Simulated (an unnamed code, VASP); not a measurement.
# TiC3 in VASP and in the unnamed code

```xyz
4
Lattice="3.7798 0.0000 0.0000 -1.8899 3.2734 0.0000 0.0000 0.0000 4.0508" Properties=species:S:1:pos:R:3 pbc="T T T"
Ti    0.0000    0.0000    2.0254
C     0.0000    2.1823    2.0254
C     1.8899    1.0911    2.0254
C     0.0000    0.0000    0.0000
```

Alike in both runs: functional PBE; k mesh 6 × 6 × 5; occupations gaussian, width 0.2 eV; no spin polarisation.

The unnamed code relaxed the structure, and its values are those at the end. VASP's run is a single point on that final structure, the one shown.

|  | VASP | unnamed code |
| --- | --- | --- |
| version | VASP 6.6.1 | unnamed code |
| potentials or method | VASP PAW PBE potentials, release 64 (Ti_sv, C) | scalar-relativistic, plane waves, PAW |
| plane-wave cutoff (eV) | 600 | 420 |
| valence electrons in the cell | 24 | 24 |

|  | VASP | unnamed code | unnamed code less VASP |
| --- | --- | --- | --- |
| gap on the k mesh at the Fermi level (eV) | none | none | - |
| pressure (GPa) | 0.1 | 0.2 | +0.09 |

A gap of «none» marks a metal or a gap that the smearing closes.

How long it took:

|  | VASP | unnamed code |
| --- | --- | --- |
| wall time | not given | 1.9 s |
| run on | 1 core | 1 thread |
| processor | Intel Xeon 8259CL | AMD EPYC 9R45 (Zen 5) |
| launch command | `mpirun -np 1 vasp_std > vasp.out` | `dft run input.yaml --threads 1 --pin off --max-ram 2560MiB --backend cpu --events-out ev --progress --plain --runs-dir out` |

Each run was timed once on a shared host, so it is rough. The unnamed code's time covers its whole relaxation, of 4 steps. The unnamed code was a development build.
